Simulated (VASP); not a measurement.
# GaSb (F-43m) in VASP: a series of runs

The runs below take GaSb through single point, with r2SCAN.

Program: VASP 6.6.1. These are calculated values, not measurements. Logs are shortened: lines on timing, memory, paths and dates and some standing lists are left out, and cuts for length are marked.

**1. The cell of the first run**

The structure is cubic, space group F-43m (No. 216). Conventional cell: a = 6.133 Å, b = 6.133 Å, c = 6.133 Å, α = 90.00°, β = 90.00°, γ = 90.00°. Within 3.5 Å of Ga (site symmetry -43m) lie 4 Sb at 2.66 Å. Sb (site symmetry -43m) has 4 Ga at 2.66 Å within 3.5 Å.

**2. Single point, r2SCAN**

File POSCAR:

```
GaSb
1.0
    0.0000000000      3.0665753447      3.0665753447
    3.0665753447      0.0000000000      3.0665753447
    3.0665753447      3.0665753447      0.0000000000
Ga Sb
1 1
Direct
    0.0000000000      0.0000000000      0.0000000000
    0.2500000000      0.2500000000      0.2500000000
```

File INCAR.step1:

```
SYSTEM = GaSb
ALGO     = Normal         ! electronic algorithm
EDIFF    = 1E-5           ! SCF threshold, eV
ENCUT    = 550            ! plane-wave cutoff, eV
GGA      = PE             ! functional
GGA_COMPAT= .False.      
ISMEAR   = 0              ! smearing method
LASPH    = .True.         ! aspherical terms in the spheres
LCHARG   = .False.        ! write CHGCAR
LREAL    = .False.        ! projectors in reciprocal space
LWAVE    = .True.         ! write WAVECAR
NBANDS   = 16             ! bands
NELM     = 120            ! most SCF steps
PREC     = Accurate       ! precision mode
SIGMA    = 0.02           ! smearing width, eV
```

File INCAR.step2:

```
SYSTEM = GaSb
ALGO     = Normal         ! electronic algorithm
EDIFF    = 1E-6           ! SCF threshold, eV
ENCUT    = 550            ! plane-wave cutoff, eV
GGA_COMPAT= .False.      
ISIF     = 2              ! what is computed and relaxed
ISMEAR   = 0              ! smearing method
ISTART   = 1            
LASPH    = .True.         ! aspherical terms in the spheres
LCHARG   = .False.        ! write CHGCAR
LMIXTAU  = .True.       
LREAL    = .False.        ! projectors in reciprocal space
LWAVE    = .False.        ! write WAVECAR
METAGGA  = R2SCAN         ! meta-GGA
NBANDS   = 16             ! bands
NELM     = 120            ! most SCF steps
PREC     = Accurate       ! precision mode
SIGMA    = 0.02           ! smearing width, eV
```

File KPOINTS:

```
k-points
0
Gamma
  10 10 10
  0 0 0
```

Potentials or basis: VASP PAW PBE potentials, release 64 (Ga_d, Sb).

Started as:

```bash
$ cat potpaw_PBE.64/Ga_d/POTCAR potpaw_PBE.64/Sb/POTCAR > POTCAR
$ cp INCAR.step1 INCAR
$ mpirun -np 1 vasp_std > vasp.out
$ cp INCAR.step2 INCAR
$ mpirun -np 1 vasp_std > vasp.out
```

OUTCAR:

```text
SYSTEM = GaSb
   EDIFF = 1E-6
   ENCUT = 550
   ISIF = 2
   ISMEAR = 0
   ISTART = 1
   LASPH = .True.
   LREAL = .False.
   METAGGA = R2SCAN
   NELM = 120
   PREC = Accurate

 ion  position               nearest neighbor table
   1  0.000  0.000  0.000-   2 2.66   2 2.66   2 2.66   2 2.66
   2  0.250  0.250  0.250-   1 2.66   1 2.66   1 2.66   1 2.66

  LATTYP: Found a face centered cubic cell.
 ALAT       =     6.1331506894

  Lattice vectors:

 A1 = (   0.0000000000,   3.0665753447,   3.0665753447)
 A2 = (   3.0665753447,   0.0000000000,   3.0665753447)
 A3 = (   3.0665753447,   3.0665753447,   0.0000000000)

Analysis of symmetry for initial positions (statically):
=====================================================================
 Subroutine PRICEL returns:
 Original cell was already a primitive cell.

 Routine SETGRP: Setting up the symmetry group for a
 face centered cubic supercell.

 Subroutine GETGRP returns: Found 24 space group operations
 (whereof 24 operations were pure point group operations)
 out of a pool of 48 trial point group operations.

The static configuration has the point symmetry T_d .

Analysis of symmetry for dynamics (positions and initial velocities):
=====================================================================
 Subroutine PRICEL returns:
 Original cell was already a primitive cell.

 Routine SETGRP: Setting up the symmetry group for a
 face centered cubic supercell.

 Subroutine GETGRP returns: Found 24 space group operations
 (whereof 24 operations were pure point group operations)
 out of a pool of 48 trial point group operations.

The dynamic configuration has the point symmetry T_d .

 Subroutine INISYM returns: Found 24 space group operations
 (whereof 24 operations are pure point group operations),
 and found     1 'primitive' translations

----------------------------------------------------------------------------------------

                                     Primitive cell

  volume of cell :      57.6754

  direct lattice vectors                    reciprocal lattice vectors
     0.000000000  3.066575345  3.066575345    -0.163048334  0.163048334  0.163048334
     3.066575345  0.000000000  3.066575345     0.163048334 -0.163048334  0.163048334
     3.066575345  3.066575345  0.000000000     0.163048334  0.163048334 -0.163048334

  length of vectors
     4.336792443  4.336792443  4.336792443     0.282407998  0.282407998  0.282407998

  position of ions in fractional coordinates (direct lattice)
     0.000000000  0.000000000  0.000000000
     0.250000000  0.250000000  0.250000000

  ion indices of the primitive-cell ions
   primitive index   ion index
                 1           1
                 2           2

----------------------------------------------------------------------------------------

 KPOINTS: k-points

Automatic generation of k-mesh.
 Grid dimensions read from file:
 generate k-points for:   10   10   10

 Generating k-lattice:

  Cartesian coordinates                     Fractional coordinates (reciprocal lattice)
    -0.016304833  0.016304833  0.016304833     0.100000000  0.000000000  0.000000000
     0.016304833 -0.016304833  0.016304833     0.000000000  0.100000000  0.000000000
     0.016304833  0.016304833 -0.016304833     0.000000000  0.000000000  0.100000000

  Length of vectors
     0.028240800  0.028240800  0.028240800

  Shift w.r.t. Gamma in fractional coordinates (k-lattice)
     0.000000000  0.000000000  0.000000000

 Subroutine IBZKPT returns following result:
 ===========================================

 Found     47 irreducible k-points:

 Following reciprocal coordinates:
            Coordinates               Weight
  0.000000  0.000000  0.000000      1.000000
  0.100000  0.000000  0.000000      8.000000
  0.200000  0.000000  0.000000      8.000000
  0.300000  0.000000  0.000000      8.000000
  0.400000  0.000000  0.000000      8.000000
  0.500000  0.000000  0.000000      4.000000
[... 16 lines left out ...]
  0.300000  0.300000  0.000000      6.000000
  0.400000  0.300000  0.000000     24.000000
 [... further k-points ...]
   k-points           NKPTS =     47   k-points in BZ     NKDIM =     47   number of bands    NBANDS=     16
   number of dos      NEDOS =    301   number of ions     NIONS =      2
   total plane-waves  NPLWV =  46656
   dimension x,y,z NGX =    36 NGY =   36 NGZ =   36
   dimension x,y,z NGXF=    72 NGYF=   72 NGZF=   72
   ions per type =               1   1
   NGX,Y,Z   is equivalent  to a cutoff of  13.80, 13.80, 13.80 a.u.
   NGXF,Y,Z  is equivalent  to a cutoff of  27.60, 27.60, 27.60 a.u.
 SYSTEM =  GaSb
   PREC   = accura    normal or accurate (medium, high low for compatibility)
   ISTART =      1    job   : 0-new  1-cont  2-samecut
   ICHARG =      0    charge: 1-file 2-atom 10-const
   ISPIN  =      1    spin polarized calculation?
   LNONCOLLINEAR =      F non collinear calculations
   LSORBIT =      F    spin-orbit coupling
   LASPH  =      T    aspherical Exc in radial PAW
   ENCUT  =  550.0 eV  40.42 Ry    6.36 a.u.   8.29  8.29  8.29*2*pi/ulx,y,z
   NELM   =    120;   NELMIN=  2; NELMDL=  0     # of ELM steps
   EDIFF  = 0.1E-05   stopping-criterion for ELM
   LREAL  =      F    real-space projection
   EDIFFG = 0.1E-04   stopping-criterion for IOM
   NSW    =      0    number of steps for IOM
   IBRION =     -1    ionic relax: 0-MD 1-quasi-New 2-CG
   NFREE  =      0    steps in history (QN), initial steepest desc. (CG)
   ISIF   =      2    stress and relaxation
   ISYM   =      2    0-nonsym 1-usesym 2-fastsym
   POTIM  = 0.5000    time-step for ionic-motion
   TEBEG  =    0.0;   TEEND  =   0.0 temperature during run
   PSTRESS=    0.0 pullay stress
   NELECT =      18.0000    total number of electrons
   NUPDOWN=      -1.0000    fix difference up-down
   EMIN   =  10.00;   EMAX   =-10.00  energy-range for DOS
   EFERMI =   0.00;   METHOD = LEGACY
   ISMEAR =     0;   SIGMA  =   0.02  broadening in eV -4-tet -1-fermi 0-gaus
   EFERMI_NEDOS =   21; number of points for ismear=-14 and -15
   IALGO  =     38    algorithm
   IMIX   =      4    mixing-type and parameters
     AMIX     =   0.40;   BMIX     =  1.00
     AMIX_MAG =   1.60;   BMIX_MAG =  1.00
  volume/ion in A,a.u.               =      28.84       194.61
  Fermi-wavevector in a.u.,A,eV,Ry     =   1.110458  2.098461 16.777566  1.233116
  Thomas-Fermi vector in A             =   2.247010
   LORBIT       =      0    0 simple, 1 ext, 2 COOP (PROOUT), +10 PAW based schemes
   METAGGA = R2SCAN    functional components
   LHFCALC =     F    Hartree Fock is set to
   AEXX    =    0.0000 exact exchange contribution
   IVDW    =     0    specifies the selected vdW correction
   LEPSILON=     F    determine dielectric tensor
   LRPA    =     F    only Hartree local field effects (RPA)
 non-spin polarized calculation
 Gauss-broadening in eV      SIGMA  =   0.02
  energy-cutoff  :      550.00
  volume of cell :       57.68
 maximum number of plane-waves:      1709
 NGX is ok and might be reduce to    36

 number of electron      18.0000003 magnetization

 Free energy of the ion-electron system (eV)
  ---------------------------------------------------
  ext. energy  EPLUGINS =         0.00000000
  ---------------------------------------------------
  free energy    TOTEN  =       -37.60506368 eV

  energy without entropy =      -37.60506368  energy(sigma->0) =      -37.60506368

 E-fermi :   4.7304     XC(G=0):  -9.6874

 val. band max:        4.6081080283   @ k =   0.0000   0.0000   0.0000
 cond. band min:       5.0010259294   @ k =   0.0000   0.0000   0.0000
 fundamental gap:      0.3929179011
 Fermi energy:         4.7304203463

 k-point     1 :       0.0000    0.0000    0.0000
  band No.  band energies     occupation
      1     -10.8736      2.00000
      2     -10.8736      2.00000
      3     -10.8736      2.00000
      4     -10.8180      2.00000
      5     -10.8180      2.00000
      6      -7.2704      2.00000
[... 8 lines left out ...]
     15      13.6147      0.00000
     16      13.6147      0.00000

 k-point     2 :       0.1000    0.0000    0.0000
  band No.  band energies     occupation
      1     -10.8764      2.00000
      2     -10.8723      2.00000
      3     -10.8723      2.00000
      4     -10.8181      2.00000
      5     -10.8181      2.00000
      6      -7.1628      2.00000
[... 8 lines left out ...]
     15      13.0065      0.00000
     16      13.0065      0.00000

 k-point     3 :       0.2000    0.0000    0.0000
  band No.  band energies     occupation
      1     -10.8839      2.00000
      2     -10.8691      2.00000
      3     -10.8691      2.00000
      4     -10.8183      2.00000
      5     -10.8183      2.00000
      6      -6.8496      2.00000
[... 8 lines left out ...]
     15      12.5760      0.00000
     16      12.5760      0.00000

 k-point     4 :       0.3000    0.0000    0.0000
  band No.  band energies     occupation
      1     -10.8928      2.00000
      2     -10.8655      2.00000
      3     -10.8655      2.00000
      4     -10.8183      2.00000
      5     -10.8183      2.00000
      6      -6.3697      2.00000
[... 8 lines left out ...]
     15      12.8955      0.00000
     16      12.8955      0.00000

 k-point     5 :       0.4000    0.0000    0.0000
  band No.  band energies     occupation
      1     -10.8999      2.00000
      2     -10.8629      2.00000
      3     -10.8629      2.00000
      4     -10.8179      2.00000
      5     -10.8179      2.00000
      6      -5.8397      2.00000
[... 8 lines left out ...]
     15      13.9481      0.00000
     16      13.9481      0.00000

 k-point     6 :       0.5000    0.0000    0.0000
  band No.  band energies     occupation
      1     -10.9026      2.00000
      2     -10.8620      2.00000
      3     -10.8620      2.00000
      4     -10.8177      2.00000
      5     -10.8177      2.00000
      6      -5.5687      2.00000
[... 8 lines left out ...]
     15      15.0834      0.00000
     16      15.0834      0.00000
[... 267 lines left out ...]
 k-point    21 :      -0.3000    0.2000    0.0000
  band No.  band energies     occupation
      1     -10.9029      2.00000
      2     -10.8602      2.00000
      3     -10.8597      2.00000
      4     -10.8194      2.00000
      5     -10.8188      2.00000
      6      -5.6830      2.00000
[... 8 lines left out ...]
     15      13.5759      0.00000
     16      15.2534      0.00000

 k-point    22 :      -0.2000    0.2000    0.0000
  band No.  band energies     occupation
      1     -10.8964      2.00000
      2     -10.8641      2.00000
      3     -10.8621      2.00000
      4     -10.8199      2.00000
      5     -10.8179      2.00000
      6      -6.1991      2.00000
[... 8 lines left out ...]
     15      14.0205      0.00000
     16      14.4918      0.00000

 k-point    23 :       0.3000    0.3000    0.0000
  band No.  band energies     occupation
      1     -10.9059      2.00000
      2     -10.8566      2.00000
      3     -10.8566      2.00000
      4     -10.8255      2.00000
      5     -10.8150      2.00000
      6      -6.0330      2.00000
[... 8 lines left out ...]
     15      14.8331      0.00000
     16      15.2406      0.00000

 k-point    24 :       0.4000    0.3000    0.0000
  band No.  band energies     occupation
      1     -10.9113      2.00000
      2     -10.8539      2.00000
      3     -10.8534      2.00000
      4     -10.8267      2.00000
      5     -10.8146      2.00000
      6      -5.5847      2.00000
[... 8 lines left out ...]
     15      15.4608      0.00000
     16      15.6693      0.00000

 [... further k-points ...]

------------------------ aborting loop because EDIFF is reached ----------------------------------------

  FORCE on cell =-STRESS in cart. coord.  units (eV):
  Direction    XX          YY          ZZ          XY          YZ          ZX
  --------------------------------------------------------------------------------------
  -------------------------------------------------------------------------------------
  Total        0.0172188      0.0172188      0.0172188      0.0000000      0.0000000     -0.0000000
  in kB        0.4783252      0.4783252      0.4783252      0.0000000      0.0000000     -0.0000000
  external PRESSURE =       0.4783252 kB  Pullay stress =       0.0000000 kB

 VOLUME and BASIS-vectors are now :
 -----------------------------------------------------------------------------
  energy-cutoff  :      550.00
  volume of cell :       57.68
      direct lattice vectors                 reciprocal lattice vectors
     0.000000000  3.066575345  3.066575345    -0.163048334  0.163048334  0.163048334
     3.066575345  0.000000000  3.066575345     0.163048334 -0.163048334  0.163048334
     3.066575345  3.066575345  0.000000000     0.163048334  0.163048334 -0.163048334

 POSITION                                       TOTAL-FORCE (eV/Angst)
 -----------------------------------------------------------------------------------
      0.00000      0.00000      0.00000         0.000000      0.000000      0.000000
      1.53329      1.53329      1.53329        -0.000000     -0.000000     -0.000000
 -----------------------------------------------------------------------------------
    total drift:                                0.000000      0.000000      0.000000

  FREE ENERGIE OF THE ION-ELECTRON SYSTEM (eV)
  ---------------------------------------------------
  free  energy   TOTEN  =       -37.6050636844 eV

  energy  without entropy=      -37.6050636844  energy(sigma->0) =      -37.60506368
```

Wall time 2.3 min (1 thread of Intel Xeon (Emerald Rapids), shared host); peak memory 0.24 GiB.

What came out:

- Free energy: -37.6051 eV
- Pressure: 0.0 GPa
- Band gap on the k mesh: 0.39 eV

Levels at points of the mesh, in eV from the valence-band top:
| k point | band 5 | band 6 | band 7 | band 8 | band 9 | band 10 | band 11 | band 12 | band 13 | band 14 |
| --- | --- | --- | --- | --- | --- | --- | --- | --- | --- | --- |
| (0.00, 0.00, 0.00) | -15.43 | -11.88 | 0.00 | 0.00 | 0.00 | 0.39 | 2.98 | 2.98 | 2.98 | 6.34 |
| (0.50, 0.00, 0.00) | -15.43 | -10.18 | -6.54 | -1.20 | -1.20 | 0.67 | 4.01 | 4.01 | 6.93 | 9.93 |
| (0.50, 0.50, 0.00) | -15.42 | -9.30 | -7.01 | -2.67 | -2.67 | 1.13 | 1.49 | 9.21 | 9.21 | 10.72 |

Caveat: semilocal functionals underestimate gaps, and a narrow one can read as zero; the PAW data sets were made with another functional, which shifts forces and pressure a little; spin-orbit coupling is left out, which moves the levels of the heavy elements. A k mesh can miss the band edges.

[end of part 1 of 2]
